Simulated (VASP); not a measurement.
# ZnInGaO4 (R3m) in VASP: single point with PBE

Aim: the single point of ZnInGaO4 with PBE.

All numbers are computed with VASP 6.6.1; they aren't measurements. Logs are shortened: lines on timing, memory, paths and dates and some standing lists are left out, and cuts for length are marked.

**1. The cell of the first run**

Symmetry: R3m, No. 160, trigonal system. Conventional cell: a = 3.422 Å, b = 3.422 Å, c = 26.623 Å, α = 90.00°, β = 90.00°, γ = 120.00°. Within 2.7 Å of Zn (site symmetry 3m) lie 5 O at 2.04 to 2.60 Å. In (site symmetry 3m) has 6 O at 2.26 Å within 3.0 Å. Ga (site symmetry 3m) has 5 O at 1.98 to 2.04 Å within 2.6 Å. O (site symmetry 3m) has 1 Zn at 2.04 Å and 3 In at 2.26 Å within 2.7 Å. O (site symmetry 3m) has 1 Ga at 2.02 Å and 3 In at 2.26 Å within 2.7 Å. Within 2.7 Å of O (site symmetry 3m) lie 3 Ga at 1.98 Å and 1 Zn at 2.60 Å. O (site symmetry 3m) has 1 Ga at 2.04 Å and 3 Zn at 2.06 Å within 2.7 Å.

**2. Single point, PBE (12.86 Å³/atom)**

INCAR

```
SYSTEM = ZnInGaO4
PREC = Accurate
ENCUT = 520
EDIFF = 1E-6
ISMEAR = 0
SIGMA = 0.01
LREAL = .False.
LASPH = .True.
NELM = 80
ALGO = Normal
ISIF = 2
LWAVE = .False.
LCHARG = .True.
GGA = PE
LELF = .True.
LVHAR = .True.
NBANDS = 40
```

KPOINTS

```
Automatic mesh
0
Gamma
  8 8 8
  0 0 0
```

POSCAR

```
ZnInGaO4
1.0
    1.7110019042      0.9878474100      8.8744363273
   -1.7110019042      0.9878474100      8.8744363273
    0.0000000000     -1.9756948199      8.8744363273
Zn In Ga O
1 1 1 4
Direct
    0.2188059244      0.2188059244      0.2188059244
    0.0030772526      0.0030772526      0.0030772526
    0.7870525332      0.7870525332      0.7870525332
    0.2952718308      0.2952718308      0.2952718308
    0.7112323353      0.7112323353      0.7112323353
    0.1210345444      0.1210345444      0.1210345444
    0.8635265792      0.8635265792      0.8635265792
```

Potentials or basis: VASP PAW PBE potentials, release 64 (Zn, In_d, Ga_d, O).

Launch:

```sh
$ cat potpaw_PBE.64/Zn/POTCAR potpaw_PBE.64/In_d/POTCAR potpaw_PBE.64/Ga_d/POTCAR potpaw_PBE.64/O/POTCAR > POTCAR
$ mpirun -np 1 vasp_std > vasp.out
```

OUTCAR:

```text
SYSTEM = ZnInGaO4
   PREC = Accurate
   ENCUT = 520
   EDIFF = 1E-6
   ISMEAR = 0
   LREAL = .False.
   LASPH = .True.
   NELM = 80
   ISIF = 2
   GGA = PE

 ion  position               nearest neighbor table
   1  0.219  0.219  0.219-   4 2.04   7 2.06   7 2.06   7 2.06
   2  0.003  0.003  0.003-   4 2.26   4 2.26   4 2.26   5 2.26   5 2.26   5 2.26
   3  0.787  0.787  0.787-   6 1.98   6 1.98   6 1.98   5 2.02   7 2.04
   4  0.295  0.295  0.295-   1 2.04   2 2.26   2 2.26   2 2.26
   5  0.711  0.711  0.711-   3 2.02   2 2.26   2 2.26   2 2.26
   6  0.121  0.121  0.121-   3 1.98   3 1.98   3 1.98
   7  0.864  0.864  0.864-   3 2.04   1 2.06   1 2.06   1 2.06

  LATTYP: Found a trigonal (rhomboedric) cell.
 ALAT       =     9.0916989693
 COS(alpha) =     0.9291661437

  Lattice vectors:

 A1 = (   1.7110019042,   0.9878474100,   8.8744363273)
 A2 = (  -1.7110019042,   0.9878474100,   8.8744363273)
 A3 = (   0.0000000000,  -1.9756948199,   8.8744363273)

Analysis of symmetry for initial positions (statically):
=====================================================================
 Subroutine PRICEL returns:
 Original cell was already a primitive cell.

 Routine SETGRP: Setting up the symmetry group for a
 trigonal (rhombohedral) supercell.

 Subroutine GETGRP returns: Found  6 space group operations
 (whereof  6 operations were pure point group operations)
 out of a pool of 12 trial point group operations.

The static configuration has the point symmetry C_3v.

Analysis of symmetry for dynamics (positions and initial velocities):
=====================================================================
 Subroutine PRICEL returns:
 Original cell was already a primitive cell.

 Routine SETGRP: Setting up the symmetry group for a
 trigonal (rhombohedral) supercell.

 Subroutine GETGRP returns: Found  6 space group operations
 (whereof  6 operations were pure point group operations)
 out of a pool of 12 trial point group operations.

The dynamic configuration has the point symmetry C_3v.

 Subroutine INISYM returns: Found  6 space group operations
 (whereof  6 operations are pure point group operations),
 and found     1 'primitive' translations

----------------------------------------------------------------------------------------

                                     Primitive cell

  volume of cell :      89.9979

  direct lattice vectors                    reciprocal lattice vectors
     1.711001904  0.987847410  8.874436327     0.292226443  0.168717015  0.037561071
    -1.711001904  0.987847410  8.874436327    -0.292226443  0.168717015  0.037561071
     0.000000000 -1.975694820  8.874436327     0.000000000 -0.337434031  0.037561071

  length of vectors
     9.091698969  9.091698969  9.091698969     0.339518128  0.339518128  0.339518128

  position of ions in fractional coordinates (direct lattice)
     0.218805924  0.218805924  0.218805924
     0.003077253  0.003077253  0.003077253
     0.787052533  0.787052533  0.787052533
     0.295271831  0.295271831  0.295271831
     0.711232335  0.711232335  0.711232335
     0.121034544  0.121034544  0.121034544
     0.863526579  0.863526579  0.863526579

  ion indices of the primitive-cell ions
   primitive index   ion index
                 1           1
                 2           2
                 3           3
                 4           4
                 5           5
                 6           6
                 7           7

----------------------------------------------------------------------------------------

 KPOINTS: Automatic mesh

Automatic generation of k-mesh.
 Grid dimensions read from file:
 generate k-points for:    8    8    8

 Generating k-lattice:

  Cartesian coordinates                     Fractional coordinates (reciprocal lattice)
     0.036528305  0.021089627  0.004695134     0.125000000  0.000000000  0.000000000
    -0.036528305  0.021089627  0.004695134     0.000000000  0.125000000  0.000000000
     0.000000000 -0.042179254  0.004695134    -0.000000000 -0.000000000  0.125000000

  Length of vectors
     0.042439766  0.042439766  0.042439766

  Shift w.r.t. Gamma in fractional coordinates (k-lattice)
     0.000000000  0.000000000  0.000000000

 Subroutine IBZKPT returns following result:
 ===========================================

 Found     65 irreducible k-points:

 Following reciprocal coordinates:
            Coordinates               Weight
  0.000000  0.000000  0.000000      1.000000
  0.125000 -0.000000  0.000000      6.000000
  0.250000 -0.000000  0.000000      6.000000
  0.375000 -0.000000  0.000000      6.000000
  0.500000 -0.000000  0.000000      3.000000
  0.125000  0.125000  0.000000      6.000000
[... 16 lines left out ...]
  0.250000  0.125000  0.125000      6.000000
  0.375000  0.125000  0.125000      6.000000
 [... further k-points ...]
   k-points           NKPTS =     65   k-points in BZ     NKDIM =     65   number of bands    NBANDS=     40
   number of dos      NEDOS =    301   number of ions     NIONS =      7
   total plane-waves  NPLWV = 343000
   dimension x,y,z NGX =    70 NGY =   70 NGZ =   70
   dimension x,y,z NGXF=   140 NGYF=  140 NGZF=  140
   ions per type =               1   1   1   4
   NGX,Y,Z   is equivalent  to a cutoff of  12.80, 12.80, 12.80 a.u.
   NGXF,Y,Z  is equivalent  to a cutoff of  25.60, 25.60, 25.60 a.u.
 SYSTEM =  ZnInGaO4
   PREC   = accura    normal or accurate (medium, high low for compatibility)
   ISTART =      0    job   : 0-new  1-cont  2-samecut
   ICHARG =      2    charge: 1-file 2-atom 10-const
   ISPIN  =      1    spin polarized calculation?
   LNONCOLLINEAR =      F non collinear calculations
   LSORBIT =      F    spin-orbit coupling
   LASPH  =      T    aspherical Exc in radial PAW
   ENCUT  =  520.0 eV  38.22 Ry    6.18 a.u.  16.90 16.90 16.90*2*pi/ulx,y,z
   NELM   =     80;   NELMIN=  2; NELMDL= -5     # of ELM steps
   EDIFF  = 0.1E-05   stopping-criterion for ELM
   LREAL  =      F    real-space projection
   EDIFFG = 0.1E-04   stopping-criterion for IOM
   NSW    =      0    number of steps for IOM
   IBRION =     -1    ionic relax: 0-MD 1-quasi-New 2-CG
   NFREE  =      0    steps in history (QN), initial steepest desc. (CG)
   ISIF   =      2    stress and relaxation
   ISYM   =      2    0-nonsym 1-usesym 2-fastsym
   POTIM  = 0.5000    time-step for ionic-motion
   TEBEG  =    0.0;   TEEND  =   0.0 temperature during run
   PSTRESS=    0.0 pullay stress
   NELECT =      62.0000    total number of electrons
   NUPDOWN=      -1.0000    fix difference up-down
   EMIN   =  10.00;   EMAX   =-10.00  energy-range for DOS
   EFERMI =   0.00;   METHOD = LEGACY
   ISMEAR =     0;   SIGMA  =   0.01  broadening in eV -4-tet -1-fermi 0-gaus
   EFERMI_NEDOS =   21; number of points for ismear=-14 and -15
   IALGO  =     38    algorithm
   IMIX   =      4    mixing-type and parameters
     AMIX     =   0.40;   BMIX     =  1.00
     AMIX_MAG =   1.60;   BMIX_MAG =  1.00
  volume/ion in A,a.u.               =      12.86        86.76
  Fermi-wavevector in a.u.,A,eV,Ry     =   1.445866  2.732290 28.443352  2.090527
  Thomas-Fermi vector in A             =   2.563999
   LORBIT       =      0    0 simple, 1 ext, 2 COOP (PROOUT), +10 PAW based schemes
   GGA     = PE    functional components
   LHFCALC =     F    Hartree Fock is set to
   AEXX    =    0.0000 exact exchange contribution
   IVDW    =     0    specifies the selected vdW correction
   LEPSILON=     F    determine dielectric tensor
   LRPA    =     F    only Hartree local field effects (RPA)
 non-spin polarized calculation
 Gauss-broadening in eV      SIGMA  =   0.01
  energy-cutoff  :      520.00
  volume of cell :       90.00
 maximum number of plane-waves:      2447
 NGX is ok and might be reduce to    70

 number of electron      61.9999999 magnetization

 Free energy of the ion-electron system (eV)
  ---------------------------------------------------
  ext. energy  EPLUGINS =         0.00000000
  ---------------------------------------------------
  free energy    TOTEN  =       -37.70218087 eV

  energy without entropy =      -37.70218087  energy(sigma->0) =      -37.70218087

 E-fermi :   3.0411     XC(G=0): -10.7224

 val. band max:        2.9491687155   @ k =   0.0000   0.0000   0.0000
 cond. band min:       3.7987425555   @ k =   0.0000   0.0000   0.0000
 fundamental gap:      0.8495738399
 Fermi energy:         3.0410517781

 k-point     1 :       0.0000    0.0000    0.0000
  band No.  band energies     occupation
      1     -15.0478      2.00000
      2     -14.2199      2.00000
      3     -13.7196      2.00000
      4     -13.3510      2.00000
      5     -10.3284      2.00000
      6     -10.3284      2.00000
[... 32 lines left out ...]
     39      14.6702      0.00000
     40      14.6703      0.00000

 k-point     2 :       0.1250   -0.0000    0.0000
  band No.  band energies     occupation
      1     -14.9665      2.00000
      2     -14.1507      2.00000
      3     -13.6893      2.00000
      4     -13.4098      2.00000
      5     -10.3031      2.00000
      6     -10.3029      2.00000
[... 32 lines left out ...]
     39      14.0256      0.00000
     40      14.5282      0.00000

 k-point     3 :       0.2500   -0.0000    0.0000
  band No.  band energies     occupation
      1     -14.7615      2.00000
      2     -13.9922      2.00000
      3     -13.6364      2.00000
      4     -13.5092      2.00000
      5     -10.2400      2.00000
      6     -10.2172      2.00000
[... 853 lines left out ...]
  band No.  band energies     occupation
      1     -14.9635      2.00000
      2     -14.1615      2.00000
      3     -13.6856      2.00000
      4     -13.4047      2.00000
      5     -10.3031      2.00000
      6     -10.3029      2.00000
[... 32 lines left out ...]
     39      13.8986      0.00000
     40      14.5172      0.00000

 k-point    24 :       0.3750    0.1250    0.1250
  band No.  band energies     occupation
      1     -14.7596      2.00000
      2     -13.9969      2.00000
      3     -13.6452      2.00000
      4     -13.4976      2.00000
      5     -10.2400      2.00000
      6     -10.2171      2.00000
[... 32 lines left out ...]
     39      13.9890      0.00000
     40      14.0795      0.00000

 [... further k-points ...]

------------------------ aborting loop because EDIFF is reached ----------------------------------------

  FORCE on cell =-STRESS in cart. coord.  units (eV):
  Direction    XX          YY          ZZ          XY          YZ          ZX
  --------------------------------------------------------------------------------------
  -------------------------------------------------------------------------------------
  Total       -4.2254897     -4.2254897     -4.1209861      0.0000000     -0.0000000     -0.0000000
  in kB      -75.2237963    -75.2237963    -73.3633824      0.0000000     -0.0000000     -0.0000000
  external PRESSURE =     -74.6036584 kB  Pullay stress =       0.0000000 kB

 VOLUME and BASIS-vectors are now :
 -----------------------------------------------------------------------------
  energy-cutoff  :      520.00
  volume of cell :       90.00
      direct lattice vectors                 reciprocal lattice vectors
     1.711001904  0.987847410  8.874436327     0.292226443  0.168717015  0.037561071
    -1.711001904  0.987847410  8.874436327    -0.292226443  0.168717015  0.037561071
     0.000000000 -1.975694820  8.874436327     0.000000000 -0.337434031  0.037561071

 POSITION                                       TOTAL-FORCE (eV/Angst)
 -----------------------------------------------------------------------------------
      0.00000      0.00000      5.82534         0.000000     -0.000000     -0.038560
      0.00000      0.00000      0.08193         0.000000      0.000000      0.039905
      0.00000      0.00000     20.95394         0.000000      0.000000      0.002824
      0.00000      0.00000      7.86111         0.000000      0.000000      0.146383
      0.00000      0.00000     18.93536         0.000000     -0.000000     -0.073277
      0.00000      0.00000      3.22234         0.000000      0.000000      0.039893
      0.00000      0.00000     22.98993         0.000000     -0.000000     -0.117167
 -----------------------------------------------------------------------------------
    total drift:                                0.000000      0.000000      0.002234

  FREE ENERGIE OF THE ION-ELECTRON SYSTEM (eV)
  ---------------------------------------------------
  free  energy   TOTEN  =       -37.7021808663 eV

  energy  without entropy=      -37.7021808663  energy(sigma->0) =      -37.70218087
```

It took 50 min on 1 thread of Intel Xeon 8259CL, shared host; peak memory 0.84 GiB.

Results:

- Free energy: -37.7022 eV
- Pressure: -7.5 GPa
- Largest force: 0.146 eV/Å
- Band gap on the k mesh: 0.85 eV

Forces on the atoms (eV/Å):
```
Zn   0.000  0.000 -0.039
In   0.000  0.000  0.040
Ga   0.000  0.000  0.003
O    0.000  0.000  0.146
O    0.000  0.000 -0.073
O    0.000  0.000  0.040
O    0.000  0.000 -0.117
```

Caveat: the cell stands under tension; spin-orbit coupling is left out, which moves the levels of the heavy elements.
